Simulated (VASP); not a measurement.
# Ti4Mo (F-43m) in VASP: single point with PBE

Aim: the single point of Ti4Mo with PBE.

Program: VASP 6.6.1. These are calculated values, not measurements. Logs are shortened: lines on timing, memory, paths and dates and some standing lists are left out, and cuts for length are marked.

## (1) The cell of the first run

It takes space group F-43m (No. 216, cubic). The conventional cell has a = 7.383 Å, b = 7.383 Å, c = 7.383 Å, α = 90.00°, β = 90.00°, γ = 90.00°. Ti (site symmetry 3m) has 6 Ti at 2.53 to 2.69 Å and 3 Mo at 3.05 Å within 3.3 Å. Mo (site symmetry -43m) has 12 Ti at 3.05 Å within 4.0 Å.

The cell was generated, and may not be a known phase.

## (2) Single point, PBE

File INCAR:

```
SYSTEM = Ti4Mo
  ALGO = Normal
  EDIFF = 1E-6
  ENCUT = 500
  GGA = PE
  GGA_COMPAT = .FALSE.
  ISIF = 2
  ISMEAR = 0
  LASPH = .TRUE.
  LCHARG = .TRUE.
  LELF = .TRUE.
  LREAL = .FALSE.
  LVHAR = .TRUE.
  LWAVE = .FALSE.
  NBANDS = 39
  NELM = 120
  PREC = Accurate
  SIGMA = 0.2
```

File KPOINTS:

```
k-points
0
G
  4 4 4
  0 0 0
```

File POSCAR:

```
Ti4Mo
1.0
    0.0000000000      3.6914730111      3.6914730111
    3.6914730111      0.0000000000      3.6914730111
    3.6914730111      3.6914730111      0.0000000000
Ti Mo
4 1
Direct
    0.1212423662      0.1212423662      0.1212423662
    0.1212423662      0.1212423662      0.6362729015
    0.1212423662      0.6362729015      0.1212423662
    0.6362729015      0.1212423662      0.1212423662
    0.7500000000      0.7500000000      0.7500000000
```

Potentials or basis: VASP PAW PBE potentials, release 64 (Ti_sv, Mo_sv).

Command:

```console
cat potpaw_PBE.64/Ti_sv/POTCAR potpaw_PBE.64/Mo_sv/POTCAR > POTCAR
mpirun -np 1 vasp_std > vasp.out
```

OUTCAR:

```text
SYSTEM = Ti4Mo
   EDIFF = 1E-6
   ENCUT = 500
   GGA = PE
   ISIF = 2
   ISMEAR = 0
   LASPH = .TRUE.
   LREAL = .FALSE.
   NELM = 120
   PREC = Accurate

 ion  position               nearest neighbor table
   1  0.121  0.121  0.121-   2 2.53   3 2.53   4 2.53   4 2.69   3 2.69   2 2.69   5 3.05   5 3.05
                             5 3.05
   2  0.121  0.121  0.636-   1 2.53   3 2.53   4 2.53   3 2.69   4 2.69   1 2.69   5 3.05   5 3.05
                             5 3.05
   3  0.121  0.636  0.121-   1 2.53   2 2.53   4 2.53   4 2.69   2 2.69   1 2.69   5 3.05   5 3.05
                             5 3.05
   4  0.636  0.121  0.121-   1 2.53   2 2.53   3 2.53   3 2.69   2 2.69   1 2.69   5 3.05   5 3.05
                             5 3.05
   5  0.750  0.750  0.750-   3 3.05   4 3.05   2 3.05   4 3.05   2 3.05   3 3.05   1 3.05   1 3.05
                             1 3.05   2 3.05   3 3.05   4 3.05

  LATTYP: Found a face centered cubic cell.
 ALAT       =     7.3829460222

  Lattice vectors:

 A1 = (   0.0000000000,   3.6914730111,   3.6914730111)
 A2 = (   3.6914730111,   0.0000000000,   3.6914730111)
 A3 = (   3.6914730111,   3.6914730111,   0.0000000000)

Analysis of symmetry for initial positions (statically):
=====================================================================
 Subroutine PRICEL returns:
 Original cell was already a primitive cell.

 Routine SETGRP: Setting up the symmetry group for a
 face centered cubic supercell.

 Subroutine GETGRP returns: Found 24 space group operations
 (whereof 24 operations were pure point group operations)
 out of a pool of 48 trial point group operations.

The static configuration has the point symmetry T_d .

Analysis of symmetry for dynamics (positions and initial velocities):
=====================================================================
 Subroutine PRICEL returns:
 Original cell was already a primitive cell.

 Routine SETGRP: Setting up the symmetry group for a
 face centered cubic supercell.

 Subroutine GETGRP returns: Found 24 space group operations
 (whereof 24 operations were pure point group operations)
 out of a pool of 48 trial point group operations.

The dynamic configuration has the point symmetry T_d .

 Subroutine INISYM returns: Found 24 space group operations
 (whereof 24 operations are pure point group operations),
 and found     1 'primitive' translations

----------------------------------------------------------------------------------------

                                     Primitive cell

  volume of cell :     100.6072

  direct lattice vectors                    reciprocal lattice vectors
     0.000000000  3.691473011  3.691473011    -0.135447286  0.135447286  0.135447286
     3.691473011  0.000000000  3.691473011     0.135447286 -0.135447286  0.135447286
     3.691473011  3.691473011  0.000000000     0.135447286  0.135447286 -0.135447286

  length of vectors
     5.220531197  5.220531197  5.220531197     0.234601581  0.234601581  0.234601581

  position of ions in fractional coordinates (direct lattice)
     0.121242366  0.121242366  0.121242366
     0.121242366  0.121242366  0.636272901
     0.121242366  0.636272901  0.121242366
     0.636272901  0.121242366  0.121242366
     0.750000000  0.750000000  0.750000000

  ion indices of the primitive-cell ions
   primitive index   ion index
                 1           1
                 2           2
                 3           3
                 4           4
                 5           5

----------------------------------------------------------------------------------------

 KPOINTS: k-points

Automatic generation of k-mesh.
 Grid dimensions read from file:
 generate k-points for:    4    4    4

 Generating k-lattice:

  Cartesian coordinates                     Fractional coordinates (reciprocal lattice)
    -0.033861821  0.033861821  0.033861821     0.250000000  0.000000000  0.000000000
     0.033861821 -0.033861821  0.033861821     0.000000000  0.250000000  0.000000000
     0.033861821  0.033861821 -0.033861821     0.000000000  0.000000000  0.250000000

  Length of vectors
     0.058650395  0.058650395  0.058650395

  Shift w.r.t. Gamma in fractional coordinates (k-lattice)
     0.000000000  0.000000000  0.000000000

 Subroutine IBZKPT returns following result:
 ===========================================

 Found      8 irreducible k-points:

 Following reciprocal coordinates:
            Coordinates               Weight
  0.000000  0.000000  0.000000      1.000000
  0.250000  0.000000  0.000000      8.000000
  0.500000  0.000000  0.000000      4.000000
  0.250000  0.250000  0.000000      6.000000
  0.500000  0.250000  0.000000     24.000000
 -0.250000  0.250000  0.000000     12.000000
  0.500000  0.500000  0.000000      3.000000
 -0.250000  0.500000  0.250000      6.000000
   k-points           NKPTS =      8   k-points in BZ     NKDIM =      8   number of bands    NBANDS=     39
   number of dos      NEDOS =    301   number of ions     NIONS =      5
   total plane-waves  NPLWV =  64000
   dimension x,y,z NGX =    40 NGY =   40 NGZ =   40
   dimension x,y,z NGXF=    80 NGYF=   80 NGZF=   80
   ions per type =               4   1
   NGX,Y,Z   is equivalent  to a cutoff of  12.74, 12.74, 12.74 a.u.
   NGXF,Y,Z  is equivalent  to a cutoff of  25.48, 25.48, 25.48 a.u.
 SYSTEM =  Ti4Mo
   PREC   = accura    normal or accurate (medium, high low for compatibility)
   ISTART =      0    job   : 0-new  1-cont  2-samecut
   ICHARG =      2    charge: 1-file 2-atom 10-const
   ISPIN  =      1    spin polarized calculation?
   LNONCOLLINEAR =      F non collinear calculations
   LSORBIT =      F    spin-orbit coupling
   LASPH  =      T    aspherical Exc in radial PAW
   ENCUT  =  500.0 eV  36.75 Ry    6.06 a.u.   9.52  9.52  9.52*2*pi/ulx,y,z
   NELM   =    120;   NELMIN=  2; NELMDL= -5     # of ELM steps
   EDIFF  = 0.1E-05   stopping-criterion for ELM
   LREAL  =      F    real-space projection
   EDIFFG = 0.1E-04   stopping-criterion for IOM
   NSW    =      0    number of steps for IOM
   IBRION =     -1    ionic relax: 0-MD 1-quasi-New 2-CG
   NFREE  =      0    steps in history (QN), initial steepest desc. (CG)
   ISIF   =      2    stress and relaxation
   ISYM   =      2    0-nonsym 1-usesym 2-fastsym
   POTIM  = 0.5000    time-step for ionic-motion
   TEBEG  =    0.0;   TEEND  =   0.0 temperature during run
   PSTRESS=    0.0 pullay stress
   NELECT =      62.0000    total number of electrons
   NUPDOWN=      -1.0000    fix difference up-down
   EMIN   =  10.00;   EMAX   =-10.00  energy-range for DOS
   EFERMI =   0.00;   METHOD = LEGACY
   ISMEAR =     0;   SIGMA  =   0.20  broadening in eV -4-tet -1-fermi 0-gaus
   EFERMI_NEDOS =   21; number of points for ismear=-14 and -15
   IALGO  =     38    algorithm
   IMIX   =      4    mixing-type and parameters
     AMIX     =   0.40;   BMIX     =  1.00
     AMIX_MAG =   1.60;   BMIX_MAG =  1.00
  volume/ion in A,a.u.               =      20.12       135.79
  Fermi-wavevector in a.u.,A,eV,Ry     =   1.393143  2.632659 26.406832  1.940847
  Thomas-Fermi vector in A             =   2.516818
   LORBIT       =      0    0 simple, 1 ext, 2 COOP (PROOUT), +10 PAW based schemes
   GGA     = PE    functional components
   LHFCALC =     F    Hartree Fock is set to
   AEXX    =    0.0000 exact exchange contribution
   IVDW    =     0    specifies the selected vdW correction
   LEPSILON=     F    determine dielectric tensor
   LRPA    =     F    only Hartree local field effects (RPA)
 non-spin polarized calculation
 Gauss-broadening in eV      SIGMA  =   0.20
  energy-cutoff  :      500.00
  volume of cell :      100.61
 maximum number of plane-waves:      2637
 NGX is ok and might be reduce to    40

 number of electron      62.0000002 magnetization

 Free energy of the ion-electron system (eV)
  ---------------------------------------------------
  ext. energy  EPLUGINS =         0.00000000
  ---------------------------------------------------
  free energy    TOTEN  =       -37.04995469 eV

  energy without entropy =      -36.77637760  energy(sigma->0) =      -36.91316615

 E-fermi :   6.7419     XC(G=0): -10.7774

 val. band max:        6.7344095576   @ k =  -0.2500   0.2500   0.0000
 cond. band min:       6.7428464233   @ k =  -0.2500   0.2500   0.0000
 fundamental gap:      0.0084368657
 Fermi energy:         6.7418541284

 k-point     1 :       0.0000    0.0000    0.0000
  band No.  band energies     occupation
      1     -53.6655      2.00000
      2     -49.7750      2.00000
      3     -49.4883      2.00000
      4     -49.4883      2.00000
      5     -49.4883      2.00000
      6     -27.7276      2.00000
[... 31 lines left out ...]
     38       9.6627      0.00000
     39      10.0147      0.00000

 k-point     2 :       0.2500    0.0000    0.0000
  band No.  band energies     occupation
      1     -53.6654      2.00000
      2     -49.7490      2.00000
      3     -49.5158      2.00000
      4     -49.4884      2.00000
      5     -49.4884      2.00000
      6     -27.7283      2.00000
[... 31 lines left out ...]
     38       9.2161      0.00000
     39       9.5887      0.00000

 k-point     3 :       0.5000    0.0000    0.0000
  band No.  band energies     occupation
      1     -53.6653      2.00000
      2     -49.7148      2.00000
      3     -49.5518      2.00000
      4     -49.4884      2.00000
      5     -49.4884      2.00000
      6     -27.7292      2.00000
[... 31 lines left out ...]
     38       8.5274      0.00000
     39       8.9924      0.00000

 k-point     4 :       0.2500    0.2500    0.0000
  band No.  band energies     occupation
      1     -53.6654      2.00000
      2     -49.7389      2.00000
      3     -49.5264      2.00000
      4     -49.4884      2.00000
      5     -49.4884      2.00000
      6     -27.7268      2.00000
[... 31 lines left out ...]
     38       9.0728      0.00000
     39       9.0728      0.00000

 k-point     5 :       0.5000    0.2500    0.0000
  band No.  band energies     occupation
      1     -53.6653      2.00000
      2     -49.6993      2.00000
      3     -49.5676      2.00000
      4     -49.4886      2.00000
      5     -49.4885      2.00000
      6     -27.7278      2.00000
[... 31 lines left out ...]
     38       8.3358      0.00000
     39       8.8137      0.00000

 k-point     6 :      -0.2500    0.2500    0.0000
  band No.  band energies     occupation
      1     -53.6653      2.00000
      2     -49.7148      2.00000
      3     -49.5517      2.00000
      4     -49.4885      2.00000
      5     -49.4884      2.00000
      6     -27.7290      2.00000
[... 31 lines left out ...]
     38       8.8269      0.00000
     39       8.9533      0.00000

 k-point     7 :       0.5000    0.5000    0.0000
  band No.  band energies     occupation
      1     -53.6652      2.00000
      2     -49.6786      2.00000
      3     -49.5886      2.00000
      4     -49.4887      2.00000
      5     -49.4887      2.00000
      6     -27.7260      2.00000
[... 31 lines left out ...]
     38       7.9335      0.00000
     39       8.6518      0.00000

 k-point     8 :      -0.2500    0.5000    0.2500
  band No.  band energies     occupation
      1     -53.6652      2.00000
      2     -49.6786      2.00000
      3     -49.5887      2.00000
      4     -49.4886      2.00000
      5     -49.4885      2.00000
      6     -27.7281      2.00000
[... 31 lines left out ...]
     38       8.1591      0.00000
     39       8.7410      0.00000

------------------------ aborting loop because EDIFF is reached ----------------------------------------

  FORCE on cell =-STRESS in cart. coord.  units (eV):
  Direction    XX          YY          ZZ          XY          YZ          ZX
  --------------------------------------------------------------------------------------
  -------------------------------------------------------------------------------------
  Total        0.0720276      0.0720276      0.0720276     -0.0000000      0.0000000     -0.0000000
  in kB        1.1470445      1.1470445      1.1470445     -0.0000000      0.0000000     -0.0000000
  external PRESSURE =       1.1470445 kB  Pullay stress =       0.0000000 kB

 VOLUME and BASIS-vectors are now :
 -----------------------------------------------------------------------------
  energy-cutoff  :      500.00
  volume of cell :      100.61
      direct lattice vectors                 reciprocal lattice vectors
     0.000000000  3.691473011  3.691473011    -0.135447286  0.135447286  0.135447286
     3.691473011  0.000000000  3.691473011     0.135447286 -0.135447286  0.135447286
     3.691473011  3.691473011  0.000000000     0.135447286  0.135447286 -0.135447286

 POSITION                                       TOTAL-FORCE (eV/Angst)
 -----------------------------------------------------------------------------------
      0.89513      0.89513      0.89513         0.028945      0.028945      0.028945
      2.79635      2.79635      0.89513        -0.028945     -0.028945      0.028945
      2.79635      0.89513      2.79635        -0.028945      0.028945     -0.028945
      0.89513      2.79635      2.79635         0.028945     -0.028945     -0.028945
      5.53721      5.53721      5.53721        -0.000000     -0.000000     -0.000000
 -----------------------------------------------------------------------------------
    total drift:                               -0.000001     -0.000001     -0.000001

  FREE ENERGIE OF THE ION-ELECTRON SYSTEM (eV)
  ---------------------------------------------------
  free  energy   TOTEN  =       -37.0499546884 eV

  energy  without entropy=      -36.7763776042  energy(sigma->0) =      -36.91316615
```

Wall time 57 s (1 thread of Intel Xeon 8481C, shared host); peak memory 0.24 GiB.

Results:

```yaml
Free_energy: -37.0500 eV
Pressure: 0.1 GPa
Largest_force: 0.050 eV/Å
Band_gap_on_the_k_mesh: zero (bands 31 and 32 overlap by 0.31 eV)
```

Forces in eV/Å, atoms in the order of the input:
```
Ti   0.029  0.029  0.029
Ti  -0.029 -0.029  0.029
Ti  -0.029  0.029 -0.029
Ti   0.029 -0.029 -0.029
Mo   0.000  0.000  0.000
```

Levels at points of the mesh, in eV from the Fermi level:
```
           k point  band 27  band 28  band 29  band 30  band 31  band 32  band 33  band 34  band 35  band 36
(0.00, 0.00, 0.00)    -1.02    -1.02    -0.80    -0.80     0.25     0.25     0.27     0.27     0.27     2.92
(0.50, 0.00, 0.00)    -1.03    -1.03    -0.08    -0.08    -0.06     0.33     0.38     0.38     0.82     0.82
(0.50, 0.50, 0.00)    -1.04    -0.85    -0.77    -0.12    -0.12     0.14     0.21     0.59     0.59     1.18
```

Caveat: the k points lie up to 0.37 Å⁻¹ apart.
